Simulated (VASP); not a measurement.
Write the native input for VASP 6.6.1 that does the following.

- Task: single point
- Functional: PBE
- Dispersion: D3(BJ)
- Potentials or basis: VASP PAW PBE potentials, release 64 (B, H)
- Cutoff: 520 eV
- k mesh: 1 × 1 × 1
- Occupations: gaussian, width 0.005 eV
- Spin: no spin polarisation
- Dipole correction: no
- Further INCAR settings: ALGO = Normal; EDIFF = 1e-06; NBANDS = 16; ISYM = 0

The structure of B2H6 lies in POSCAR:

```
BH3
1.0
   14.0000000000      0.0000000000      0.0000000000
    0.0000000000     14.5000000000      0.0000000000
    0.0000000000      0.0000000000     15.0000000000
B H
2 6
Direct
    0.5629208857      0.4998436003      0.5002091752
    0.4376034900      0.5001765936      0.5001327726
    0.5002207590      0.4997876031      0.5658695429
    0.5003148148      0.5003698797      0.4344723838
    0.6047258491      0.5717440303      0.5005294869
    0.6042642220      0.4276956139      0.4999473847
    0.3962029940      0.5722980450      0.5003939557
    0.3958414575      0.4282507911      0.4998128853
```

These files were run (other wordings do the same):

INCAR

```
  PREC = Accurate
  ENCUT = 520
  EDIFF = 1E-6
  ISMEAR = 0
  SIGMA = 0.005
  LREAL = F
  LASPH = T
  NELM = 80
  ALGO = Normal
  ISIF = 2
  LWAVE = F
  LCHARG = F
  GGA = PE
  IVDW = 12
  ISYM = 0
  NBANDS = 16
```

KPOINTS

```
Automatic mesh
0
Gamma
  1 1 1
```

Potentials or basis: VASP PAW PBE potentials, release 64 (B, H).

The run is started by

```sh
$ cat potpaw_PBE.64/B/POTCAR potpaw_PBE.64/H/POTCAR > POTCAR
$ mpirun -np 1 vasp_gam > vasp.out
```

Results of the run:

| Item | Value |
| --- | --- |
| Largest force | 0.012 eV/Å |
| Gap between the frontier levels | 5.81 eV |
| Dispersion energy per atom | -0.012 eV |

It took 3.4 min on 1 thread of Intel(R) Xeon(R) Platinum 8375C CPU @ 2.90GHz (Ice Lake), on a shared host, peak memory 1.8 GiB.
